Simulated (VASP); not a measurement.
Wanted: the native input for a VASP 6.6.1 run.

* Task: single point
* Functional: LDA
* Potentials or basis: VASP PAW LDA potentials, release 64 (Hf_pv, Sn_d, S)
* Cutoff: 500 eV
* k mesh: 6 × 6 × 4
* Occupations: gaussian, width 0.02 eV
* Spin: no spin polarisation
* Dipole correction: no
* Further INCAR settings: ALGO = Normal; EDIFF = 1e-06; NBANDS = 47

The structure of HfSn2S6 lies in POSCAR:

```
HfSn2S6
1.0
    6.4129869662     -0.0000000029      0.0000000000
   -3.2064934806      5.5538096283      0.0000000000
    0.0000000000      0.0000000000      6.8519884875
Hf Sn S
1 2 6
Direct
    0.0000000000      0.0000000000      0.0000000000
    0.3333333333      0.6666666667      0.0000000000
    0.6666666667      0.3333333333      0.0000000000
    0.3325585198      0.0000000000      0.2141062401
    0.0000000000      0.3325585198      0.2141062401
    0.6674414802      0.6674414802      0.2141062401
    0.6674414802      0.0000000000      0.7858937599
    0.3325585198      0.3325585198      0.7858937599
    0.0000000000      0.6674414802      0.7858937599
```

One way to write it, as run:

INCAR

```
SYSTEM = HfSn2S6
  PREC = Accurate
  ENCUT = 500
  EDIFF = 1E-6
  ISMEAR = 0
  SIGMA = 0.02
  LREAL = .False.
  LASPH = .True.
  NELM = 120
  ALGO = Normal
  ISIF = 2
  LWAVE = .False.
  LCHARG = .False.
  NBANDS = 47
  GGA_COMPAT = .False.
```

KPOINTS

```
Automatic mesh
0
Gamma
  6 6 4
  0 0 0
```

Potentials or basis: VASP PAW LDA potentials, release 64 (Hf_pv, Sn_d, S).

Command:

```sh
$ cat potpaw_LDA.64/Hf_pv/POTCAR potpaw_LDA.64/Sn_d/POTCAR potpaw_LDA.64/S/POTCAR > POTCAR
$ mpirun -np 1 vasp_std > vasp.out
```

It gave:

```yaml
Pressure: -4.0 GPa
Largest_force: 0.433 eV/Å
Band_gap_on_the_k_mesh: 0.79 eV
```

Caveat: the cell stands under tension; semilocal functionals underestimate gaps, and a narrow one can read as zero; spin-orbit coupling is left out, which moves the levels of the heavy elements.

Run time: 4.3 min on 1 thread of Oxide Virtual Turin-like Processor (shared host), peak memory 0.38 GiB.
